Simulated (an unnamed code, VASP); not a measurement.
MgO in VASP and in the unnamed code

```
CELL_PARAMETERS angstrom
-3.45178 0.00000 0.00000
-1.72589 -2.98933 0.00000
-0.38353 -0.66430 12.41895
ATOMIC_POSITIONS crystal
Mg 0.66667 0.64814 0.08335
Mg 0.66667 0.57407 0.41668
Mg 0.66667 0.50000 0.75002
Mg 0.33333 0.12963 0.91668
Mg 0.33333 0.27777 0.25002
Mg 0.33333 0.20370 0.58335
O 0.66667 0.46296 0.91668
O 0.66667 0.61111 0.25002
O 0.66667 0.53703 0.58335
O 0.33333 0.31481 0.08335
O 0.33333 0.24074 0.41668
O 0.33333 0.16666 0.75002
```

Alike in both runs: task single point; functional LDA; k mesh 8 × 8 × 2; occupations gaussian, width 0.05 eV; no spin polarisation.

```csv
,VASP,unnamed code
version,VASP 6.6.1,unnamed code
potentials or method,"VASP PAW LDA potentials, release 64 (Mg, O), cutoff 520 eV","scalar-relativistic, plane waves, PAW"
valence electrons in the cell,48,96
```

The unnamed code gave:

* gap on the k mesh at the Fermi level (eV): 3.09
* least direct gap on the mesh (eV): 3.09
* pressure (GPa): 0.1
* traceless stress, the component that is largest in VASP (GPa): 5.29
* rms of the force components (eV/Å): 0.453

Task: Which values does VASP return?

Result: gap on the k mesh at the Fermi level (eV): 3.08; least direct gap on the mesh (eV): 3.08; pressure (GPa): -1.6; traceless stress, the component that is largest in VASP (GPa): 5.35; rms of the force components (eV/Å): 0.461.

LDA's correlation is that of Perdew and Zunger in VASP and of Perdew and Wang (1992) in the unnamed code. Atom by atom the forces differ by 0.009 eV/Å (rms over components). VASP's potentials hold 48 valence electrons a cell and the unnamed code's 96, so a difference there can come from the potentials and not from the codes.

How long it took:

- unnamed code: 39 s of wall time on 2 threads of an Intel Xeon at 2.5 GHz (Skylake/Cascade Lake), started by `dft run input.yaml --threads 2 --pin off --max-ram 4096MiB --backend cpu --events-out ev --progress --plain --runs-dir out`.

Each time is that of a single run on a host shared with other jobs, which can slow it. A time includes anything else that the run computed. The unnamed code was a development build.
